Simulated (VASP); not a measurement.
# Tl (Im-3m) in VASP: further runs

The runs below take Tl through relaxation of cell and atoms, single point, with r2SCAN.

Everything below comes from runs of VASP 6.6.1. Logs are shortened: lines on timing, memory, paths and dates and some standing lists are left out, and cuts for length are marked.

## Step 1: The cell of the first run

The structure is cubic, space group Im-3m (No. 229). The conventional cell has a = 3.911 Å, b = 3.911 Å, c = 3.911 Å, α = 90.00°, β = 90.00°, γ = 90.00°. Tl (site symmetry m-3m) has 14 Tl at 3.39 to 3.91 Å within 4.5 Å.

This isn't the form of Tl at room conditions, which is hcp.

## Step 2: Relaxation of cell and atoms, r2SCAN

POSCAR reads:

```
Tl
1.0
    1.9553340070      1.9553340070      1.9553340070
   -1.9553340070      1.9553340070      1.9553340070
   -1.9553340070     -1.9553340070      1.9553340070
Tl
1
Direct
    0.0000000000      0.0000000000      0.0000000000
```

INCAR.step1 reads:

```
SYSTEM = Tl
PREC = Accurate
ENCUT = 550
ISMEAR = -1
SIGMA = 0.05
LREAL = .False.
LASPH = .True.
NELM = 120
GGA = PE
ALGO = Normal
EDIFF = 1E-5
LWAVE = .True.
LCHARG = .False.
GGA_COMPAT = .False.
IBRION = 2
ISIF = 3
EDIFFG = -0.005
NELMIN = 4
NSW = 100
```

INCAR.step2 reads:

```
SYSTEM = Tl
PREC = Accurate
ENCUT = 550
EDIFF = 1E-7
ISMEAR = -1
SIGMA = 0.05
LREAL = .False.
LASPH = .True.
NELM = 120
ALGO = Normal
ISIF = 3
LWAVE = .False.
LCHARG = .False.
METAGGA = R2SCAN
LMIXTAU = .True.
IBRION = 2
NSW = 80
EDIFFG = -0.02
ISTART = 1
GGA_COMPAT = .False.
NELMIN = 4
```

KPOINTS reads:

```
regular mesh
0
Gamma
  9 9 9
  0 0 0
```

Potentials or basis: VASP PAW PBE potentials, release 64 (Tl_d).

Command:

```
$ cat potpaw_PBE.64/Tl_d/POTCAR > POTCAR
$ cp INCAR.step1 INCAR
$ mpirun -np 1 vasp_std > vasp.out
$ cp INCAR.step2 INCAR
$ mpirun -np 1 vasp_std > vasp.out
```

OUTCAR:

```text
SYSTEM = Tl
   PREC = Accurate
   ENCUT = 550
   EDIFF = 1E-7
   ISMEAR = -1
   LREAL = .False.
   LASPH = .True.
   NELM = 120
   ISIF = 3
   METAGGA = R2SCAN
   IBRION = 2
   NSW = 80
   EDIFFG = -0.02
   ISTART = 1
   NELMIN = 4

 ion  position               nearest neighbor table
   1  0.000  0.000  0.000-

  LATTYP: Found a body centered cubic cell.
 ALAT       =     3.9106680140

  Lattice vectors:

 A1 = (   1.9553340070,  -1.9553340070,  -1.9553340070)
 A2 = (   1.9553340070,   1.9553340070,   1.9553340070)
 A3 = (  -1.9553340070,  -1.9553340070,   1.9553340070)

Analysis of symmetry for initial positions (statically):
=====================================================================
 Subroutine PRICEL returns:
 Original cell was already a primitive cell.

 Routine SETGRP: Setting up the symmetry group for a
 body centered cubic supercell.

 Subroutine GETGRP returns: Found 48 space group operations
 (whereof 48 operations were pure point group operations)
 out of a pool of 48 trial point group operations.

The static configuration has the point symmetry O_h .

Analysis of symmetry for dynamics (positions and initial velocities):
=====================================================================
 Subroutine PRICEL returns:
 Original cell was already a primitive cell.

 Routine SETGRP: Setting up the symmetry group for a
 body centered cubic supercell.

 Subroutine GETGRP returns: Found 48 space group operations
 (whereof 48 operations were pure point group operations)
 out of a pool of 48 trial point group operations.

The dynamic configuration has the point symmetry O_h .

 Subroutine INISYM returns: Found 48 space group operations
 (whereof 48 operations are pure point group operations),
 and found     1 'primitive' translations

----------------------------------------------------------------------------------------

                                     Primitive cell

  volume of cell :      29.9036

  direct lattice vectors                    reciprocal lattice vectors
     1.955334007  1.955334007  1.955334007     0.255710788  0.000000000  0.255710788
    -1.955334007  1.955334007  1.955334007    -0.255710788  0.255710788  0.000000000
    -1.955334007 -1.955334007  1.955334007     0.000000000 -0.255710788  0.255710788

  length of vectors
     3.386737846  3.386737846  3.386737846     0.361629665  0.361629665  0.361629665

  position of ions in fractional coordinates (direct lattice)
     0.000000000  0.000000000  0.000000000

  ion indices of the primitive-cell ions
   primitive index   ion index
                 1           1

----------------------------------------------------------------------------------------

 KPOINTS: regular mesh

Automatic generation of k-mesh.
 Grid dimensions read from file:
 generate k-points for:    9    9    9

 Generating k-lattice:

  Cartesian coordinates                     Fractional coordinates (reciprocal lattice)
     0.028412310  0.000000000  0.028412310     0.111111111  0.000000000  0.000000000
    -0.028412310  0.028412310  0.000000000     0.000000000  0.111111111  0.000000000
     0.000000000 -0.028412310  0.028412310     0.000000000  0.000000000  0.111111111

  Length of vectors
     0.040181074  0.040181074  0.040181074

  Shift w.r.t. Gamma in fractional coordinates (k-lattice)
     0.000000000  0.000000000  0.000000000

 Subroutine IBZKPT returns following result:
 ===========================================

 Found     35 irreducible k-points:

 Following reciprocal coordinates:
            Coordinates               Weight
  0.000000  0.000000  0.000000      1.000000
  0.111111  0.000000  0.000000     12.000000
  0.222222  0.000000  0.000000     12.000000
  0.333333  0.000000  0.000000     12.000000
  0.444444  0.000000  0.000000     12.000000
  0.222222  0.111111 -0.000000     24.000000
[... 16 lines left out ...]
  0.111111 -0.444444  0.111111     24.000000
  0.222222 -0.444444  0.111111     24.000000
 [... further k-points ...]
   k-points           NKPTS =     35   k-points in BZ     NKDIM =     35   number of bands    NBANDS=     10
   number of dos      NEDOS =    301   number of ions     NIONS =      1
   total plane-waves  NPLWV =  21952
   dimension x,y,z NGX =    28 NGY =   28 NGZ =   28
   dimension x,y,z NGXF=    56 NGYF=   56 NGZF=   56
   ions per type =               1
   NGX,Y,Z   is equivalent  to a cutoff of  13.74, 13.74, 13.74 a.u.
   NGXF,Y,Z  is equivalent  to a cutoff of  27.49, 27.49, 27.49 a.u.
 SYSTEM =  Tl
   PREC   = accura    normal or accurate (medium, high low for compatibility)
   ISTART =      1    job   : 0-new  1-cont  2-samecut
   ICHARG =      0    charge: 1-file 2-atom 10-const
   ISPIN  =      1    spin polarized calculation?
   LNONCOLLINEAR =      F non collinear calculations
   LSORBIT =      F    spin-orbit coupling
   LASPH  =      T    aspherical Exc in radial PAW
   ENCUT  =  550.0 eV  40.42 Ry    6.36 a.u.   6.48  6.48  6.48*2*pi/ulx,y,z
   NELM   =    120;   NELMIN=  4; NELMDL=  0     # of ELM steps
   EDIFF  = 0.1E-06   stopping-criterion for ELM
   LREAL  =      F    real-space projection
   EDIFFG = -.2E-01   stopping-criterion for IOM
   NSW    =     80    number of steps for IOM
   IBRION =      2    ionic relax: 0-MD 1-quasi-New 2-CG
   NFREE  =      1    steps in history (QN), initial steepest desc. (CG)
   ISIF   =      3    stress and relaxation
   ISYM   =      2    0-nonsym 1-usesym 2-fastsym
   POTIM  = 0.5000    time-step for ionic-motion
   TEBEG  =    0.0;   TEEND  =   0.0 temperature during run
   PSTRESS=    0.0 pullay stress
   NELECT =      13.0000    total number of electrons
   NUPDOWN=      -1.0000    fix difference up-down
   EMIN   =  10.00;   EMAX   =-10.00  energy-range for DOS
   EFERMI =   0.00;   METHOD = LEGACY
   ISMEAR =    -1;   SIGMA  =   0.05  broadening in eV -4-tet -1-fermi 0-gaus
   EFERMI_NEDOS =   21; number of points for ismear=-14 and -15
   IALGO  =     38    algorithm
   IMIX   =      4    mixing-type and parameters
     AMIX     =   0.40;   BMIX     =  1.00
     AMIX_MAG =   1.60;   BMIX_MAG =  1.00
  volume/ion in A,a.u.               =      29.90       201.80
  Fermi-wavevector in a.u.,A,eV,Ry     =   1.240171  2.343584 20.926097  1.538025
  Thomas-Fermi vector in A             =   2.374623
   LORBIT       =      0    0 simple, 1 ext, 2 COOP (PROOUT), +10 PAW based schemes
   METAGGA = R2SCAN    functional components
   LHFCALC =     F    Hartree Fock is set to
   AEXX    =    0.0000 exact exchange contribution
   IVDW    =     0    specifies the selected vdW correction
   LEPSILON=     F    determine dielectric tensor
   LRPA    =     F    only Hartree local field effects (RPA)
 conjugate gradient relaxation of ions
 non-spin polarized calculation
  energy-cutoff  :      550.00
  volume of cell :       29.90
 maximum number of plane-waves:       903
 NGX is ok and might be reduce to    28

 number of electron      13.0000004 magnetization

 Free energy of the ion-electron system (eV)
  ---------------------------------------------------
  ext. energy  EPLUGINS =         0.00000000
  ---------------------------------------------------
  free energy    TOTEN  =       -53.18077043 eV

  energy without entropy =      -53.17558611  energy(sigma->0) =      -53.17817827

 E-fermi :   6.0133     XC(G=0): -10.5787

 val. band max:        5.9115629553   @ k =   0.2222  -0.3333   0.2222
 cond. band min:       6.0387271350   @ k =   0.4444   0.2222   0.1111
 fundamental gap:      0.1271641797
 Fermi energy:         6.0132836523

 k-point     1 :       0.0000    0.0000    0.0000
  band No.  band energies     occupation
      1      -6.1073      2.00000
      2      -6.1073      2.00000
      3      -6.1073      2.00000
      4      -5.7048      2.00000
      5      -5.7048      2.00000
      6      -4.0651      2.00000
      7      16.7377      0.00000
      8      16.7377      0.00000
      9      16.7377      0.00000
     10      19.0239      0.00000

 k-point     2 :       0.1111    0.0000    0.0000
  band No.  band energies     occupation
      1      -6.1272      2.00000
      2      -6.0938      2.00000
      3      -6.0347      2.00000
      4      -5.7258      2.00000
      5      -5.7054      2.00000
      6      -3.7843      2.00000
      7      14.3118      0.00000
      8      15.8247      0.00000
      9      16.2136      0.00000
     10      18.1259      0.00000

 k-point     3 :       0.2222    0.0000    0.0000
  band No.  band energies     occupation
      1      -6.1769      2.00000
      2      -6.0964      2.00000
      3      -5.8446      2.00000
      4      -5.7594      2.00000
      5      -5.7063      2.00000
      6      -2.9212      2.00000
      7      10.5027      0.00000
      8      14.1752      0.00000
      9      15.0527      0.00000
     10      17.2353      0.00000

 k-point     4 :       0.3333    0.0000    0.0000
  band No.  band energies     occupation
      1      -6.2328      2.00000
      2      -6.1583      2.00000
      3      -5.7548      2.00000
      4      -5.7064      2.00000
      5      -5.6171      2.00000
      6      -1.4878      2.00000
      7       6.9535      0.00000
      8      12.7662      0.00000
      9      14.0396      0.00000
     10      16.6872      0.00000
[... 222 lines left out ...]
 k-point    22 :       0.1111    0.4444    0.1111
  band No.  band energies     occupation
      1      -6.1936      2.00000
      2      -6.1245      2.00000
      3      -5.7410      2.00000
      4      -5.7117      2.00000
      5      -5.6794      2.00000
      6      -0.9444      2.00000
      7       7.0181      0.00000
      8      10.3543      0.00000
      9      11.4567      0.00000
     10      20.4679      0.00000

 k-point    23 :       0.1111   -0.4444    0.1111
  band No.  band energies     occupation
      1      -6.2194      2.00000
      2      -6.1273      2.00000
      3      -5.7227      2.00000
      4      -5.7049      2.00000
      5      -5.6096      2.00000
      6       0.6470      2.00000
      7       4.7014      2.00000
      8       9.3837      0.00000
      9      10.9501      0.00000
     10      20.1366      0.00000

 k-point    24 :       0.2222   -0.4444    0.1111
  band No.  band energies     occupation
      1      -6.1841      2.00000
      2      -6.0613      2.00000
      3      -5.7460      2.00000
      4      -5.7212      2.00000
      5      -5.6770      2.00000
      6       0.4623      2.00000
      7       5.8106      1.96591
      8       8.2555      0.00000
      9      10.2399      0.00000
     10      21.8291      0.00000

 [... further k-points ...]

------------------------ aborting loop because EDIFF is reached ----------------------------------------

  FORCE on cell =-STRESS in cart. coord.  units (eV):
  Direction    XX          YY          ZZ          XY          YZ          ZX
  --------------------------------------------------------------------------------------
  -------------------------------------------------------------------------------------
  Total        0.0034802      0.0034802      0.0034802     -0.0000000      0.0000000      0.0000000
  in kB        0.1864626      0.1864626      0.1864626     -0.0000000      0.0000000      0.0000000
  external PRESSURE =       0.1864626 kB  Pullay stress =       0.0000000 kB

 VOLUME and BASIS-vectors are now :
 -----------------------------------------------------------------------------
  energy-cutoff  :      550.00
  volume of cell :       29.90
      direct lattice vectors                 reciprocal lattice vectors
     1.955334007  1.955334007  1.955334007     0.255710788  0.000000000  0.255710788
    -1.955334007  1.955334007  1.955334007    -0.255710788  0.255710788  0.000000000
    -1.955334007 -1.955334007  1.955334007     0.000000000 -0.255710788  0.255710788

 POSITION                                       TOTAL-FORCE (eV/Angst)
 -----------------------------------------------------------------------------------
      0.00000      0.00000      0.00000        -0.000000     -0.000000     -0.000000
 -----------------------------------------------------------------------------------
    total drift:                               -0.000000      0.000000     -0.000000

  FREE ENERGIE OF THE ION-ELECTRON SYSTEM (eV)
  ---------------------------------------------------
  free  energy   TOTEN  =       -53.1807704332 eV

  energy  without entropy=      -53.1755861141  energy(sigma->0) =      -53.17817827

 reached required accuracy - stopping structural energy minimisation
```

Run time: 45 s. Hardware: 1 thread of Intel Xeon 8481C, shared host; peak memory 0.17 GiB.

Results:

```yaml
Free_energy: -53.1808 eV
Pressure_after_relaxing: 0.0 GPa
Band_gap_on_the_k_mesh: zero (an odd number of electrons rules out a gap without spin polarisation)
```

Final structure:
```cif
data_structure
_symmetry_space_group_name_H-M 'P 1'
_symmetry_Int_Tables_number 1
_cell_length_a 3.3867
_cell_length_b 3.3867
_cell_length_c 3.3867
_cell_angle_alpha 70.529
_cell_angle_beta 109.471
_cell_angle_gamma 70.529
_cell_volume 29.90
loop_
_atom_site_label
_atom_site_type_symbol
_atom_site_fract_x
_atom_site_fract_y
_atom_site_fract_z
_atom_site_occupancy
Tl1 Tl 0.00000 0.00000 0.00000 1
```

Caveat: the PAW data sets were made with another functional, which shifts forces and pressure a little; spin-orbit coupling is left out, which moves the levels of the heavy elements.

## Step 3: Single point, r2SCAN

POSCAR is that of step 2.

INCAR.step1 reads:

```
SYSTEM = Tl
  ALGO = Normal
  EDIFF = 1E-5
  ENCUT = 550
  GGA = PE
  GGA_COMPAT = .False.
  ISMEAR = -1
  LASPH = .True.
  LCHARG = .False.
  LREAL = .False.
  LWAVE = .True.
  NBANDS = 12
  NELM = 120
  PREC = Accurate
  SIGMA = 0.05
```

INCAR.step2 reads:

```
SYSTEM = Tl
  ALGO = Normal
  EDIFF = 1E-6
  ENCUT = 550
  GGA_COMPAT = .False.
  ISIF = 2
  ISMEAR = -1
  ISTART = 1
  LASPH = .True.
  LCHARG = .False.
  LMIXTAU = .True.
  LREAL = .False.
  LWAVE = .False.
  METAGGA = R2SCAN
  NBANDS = 12
  NELM = 120
  PREC = Accurate
  SIGMA = 0.05
```

KPOINTS reads:

```
k-points
0
Gamma
  9 9 9
  0 0 0
```

Potentials or basis: VASP PAW PBE potentials, release 64 (Tl_d).

Command:

```
$ cat potpaw_PBE.64/Tl_d/POTCAR > POTCAR
$ cp INCAR.step1 INCAR
$ mpirun -np 1 vasp_std > vasp.out
$ cp INCAR.step2 INCAR
$ mpirun -np 1 vasp_std > vasp.out
```

OUTCAR:

```text
SYSTEM = Tl
   EDIFF = 1E-6
   ENCUT = 550
   ISIF = 2
   ISMEAR = -1
   ISTART = 1
   LASPH = .True.
   LREAL = .False.
   METAGGA = R2SCAN
   NELM = 120
   PREC = Accurate

 ion  position               nearest neighbor table
   1  0.000  0.000  0.000-

  LATTYP: Found a body centered cubic cell.
 ALAT       =     3.9106680140

  Lattice vectors:

 A1 = (   1.9553340070,  -1.9553340070,  -1.9553340070)
 A2 = (   1.9553340070,   1.9553340070,   1.9553340070)
 A3 = (  -1.9553340070,  -1.9553340070,   1.9553340070)
[... 538 lines left out ...]
     12      23.9427      0.00000

 [... further k-points ...]

------------------------ aborting loop because EDIFF is reached ----------------------------------------

  FORCE on cell =-STRESS in cart. coord.  units (eV):
  Direction    XX          YY          ZZ          XY          YZ          ZX
  --------------------------------------------------------------------------------------
  -------------------------------------------------------------------------------------
  Total        0.0011760      0.0011760      0.0011760     -0.0000000      0.0000000      0.0000000
  in kB        0.0630059      0.0630059      0.0630059     -0.0000000      0.0000000      0.0000000
  external PRESSURE =       0.0630059 kB  Pullay stress =       0.0000000 kB

 VOLUME and BASIS-vectors are now :
 -----------------------------------------------------------------------------
  energy-cutoff  :      550.00
  volume of cell :       29.90
      direct lattice vectors                 reciprocal lattice vectors
     1.955334007  1.955334007  1.955334007     0.255710788  0.000000000  0.255710788
    -1.955334007  1.955334007  1.955334007    -0.255710788  0.255710788  0.000000000
    -1.955334007 -1.955334007  1.955334007     0.000000000 -0.255710788  0.255710788

 POSITION                                       TOTAL-FORCE (eV/Angst)
 -----------------------------------------------------------------------------------
      0.00000      0.00000      0.00000         0.000000      0.000000     -0.000000
 -----------------------------------------------------------------------------------
    total drift:                               -0.000000      0.000000     -0.000000

  FREE ENERGIE OF THE ION-ELECTRON SYSTEM (eV)
  ---------------------------------------------------
  free  energy   TOTEN  =       -53.1807703109 eV

  energy  without entropy=      -53.1755862381  energy(sigma->0) =      -53.17817827
```

OUTCAR.step1:

```text
SYSTEM = Tl
   EDIFF = 1E-5
   ENCUT = 550
   GGA = PE
   ISMEAR = -1
   LASPH = .True.
   LREAL = .False.
[... 576 lines left out ...]
 -----------------------------------------------------------------------------------
      0.00000      0.00000      0.00000         0.000000      0.000000     -0.000000
 -----------------------------------------------------------------------------------
    total drift:                               -0.000000      0.000000     -0.000000

  FREE ENERGIE OF THE ION-ELECTRON SYSTEM (eV)
  ---------------------------------------------------
  free  energy   TOTEN  =        -2.2230042122 eV

  energy  without entropy=       -2.2178793602  energy(sigma->0) =       -2.22044179
```

OSZICAR.step1:

```text
N       E                     dE             d eps       ncg     rms          rms(c)
DAV:   1     0.530084988463E+02    0.53008E+02   -0.68727E+03   888   0.974E+02
DAV:   2    -0.161457465643E+01   -0.54623E+02   -0.53452E+02   952   0.219E+02
DAV:   3    -0.224472794404E+01   -0.63015E+00   -0.62977E+00   980   0.212E+01
DAV:   4    -0.224759246347E+01   -0.28645E-02   -0.28644E-02   940   0.164E+00
DAV:   5    -0.224762915343E+01   -0.36690E-04   -0.36690E-04   952   0.184E-01    0.193E+00
DAV:   6    -0.222678338180E+01    0.20846E-01   -0.33613E-02   928   0.170E+00    0.138E+00
DAV:   7    -0.222317953310E+01    0.36038E-02   -0.11334E-02   952   0.978E-01    0.583E-01
DAV:   8    -0.222300055192E+01    0.17898E-03   -0.46403E-04   932   0.203E-01    0.310E-02
DAV:   9    -0.222300421218E+01   -0.36603E-05   -0.41800E-06   636   0.211E-02
   1 F= -.22230042E+01 E0= -.22204418E+01  d E =-.512485E-02
```

It took 49 s on 1 thread of Intel Xeon 8481C, shared host; peak memory 0.17 GiB.

Results:

| Quantity | Value |
| --- | --- |
| Free energy | -53.1808 eV |
| Pressure | 0.0 GPa |
| Band gap on the k mesh | zero (an odd number of electrons rules out a gap without spin polarisation) |

Caveat: the PAW data sets were made with another functional, which shifts forces and pressure a little; spin-orbit coupling is left out, which moves the levels of the heavy elements.

The gap in the log of VASP goes by the Fermi energy; the results here count the filled bands.